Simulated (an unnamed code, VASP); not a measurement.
# LiNbO3 in VASP and in the unnamed code

```
Li Nb O
1.0
     2.57580    1.48714    4.62300
    -2.57580    1.48714    4.62300
     0.00000   -2.97428    4.62300
Li Nb O
2 2 6
Direct
  0.71638 0.71638 0.71638
  0.21638 0.21638 0.21638
  0.99379 0.99379 0.99379
  0.49379 0.49379 0.49379
  0.27924 0.64046 0.89831
  0.64046 0.89831 0.27924
  0.89831 0.27924 0.64046
  0.39831 0.14046 0.77924
  0.77924 0.39831 0.14046
  0.14046 0.77924 0.39831
```

Change from the starting cell: polar distortion scaled by 0.85.

Alike in both runs: task single point; functional PBEsol; k mesh 6 × 6 × 6; no spin polarisation.

```csv
,VASP,unnamed code
version,VASP 6.6.1,unnamed code
potentials or method,"VASP PAW PBE potentials, release 64 (Li_sv, Nb_sv, O)","scalar-relativistic, plane waves, PAW"
plane-wave cutoff (eV),750,420
occupations,"gaussian, width 0.01 eV",fixed
valence electrons in the cell,68,68
```

The unnamed code gave:

```
gap on the k mesh at the Fermi level (eV)                     : 4.11
least direct gap on the mesh (eV)                             : 4.19
pressure (GPa)                                                : 3.6
traceless stress, the component that is largest in VASP (GPa) : -1.68
rms of the force components (eV/Å)                            : 0.743
```

Question: Estimate VASP's values.

Answer: gap on the k mesh at the Fermi level (eV): 4.09; least direct gap on the mesh (eV): 4.17; pressure (GPa): 3.4; traceless stress, the component that is largest in VASP (GPa): -1.77; rms of the force components (eV/Å): 0.771.

VASP's potentials were made for PBE, not for PBEsol, and the unnamed code warns of the same on its side. Atom by atom the forces differ by 0.029 eV/Å (rms over components).

Run times:

|  | VASP | unnamed code |
| --- | --- | --- |
| wall time | not given | 6.2 s |
| run on | 1 core | 8 threads |
| processor | virtual AMD Turin | Intel Xeon Platinum 8259CL (Skylake/Cascade Lake) |
| launch command | `mpirun -np 1 vasp_std > vasp.out` | `dft run input.yaml --threads 8 --pin off --max-ram 22528MiB --backend cpu --events-out ev --progress --plain --runs-dir out` |

Each run was timed once on a host shared with other jobs, which can slow it. A time includes anything else that the run computed. The unnamed code was a development build.
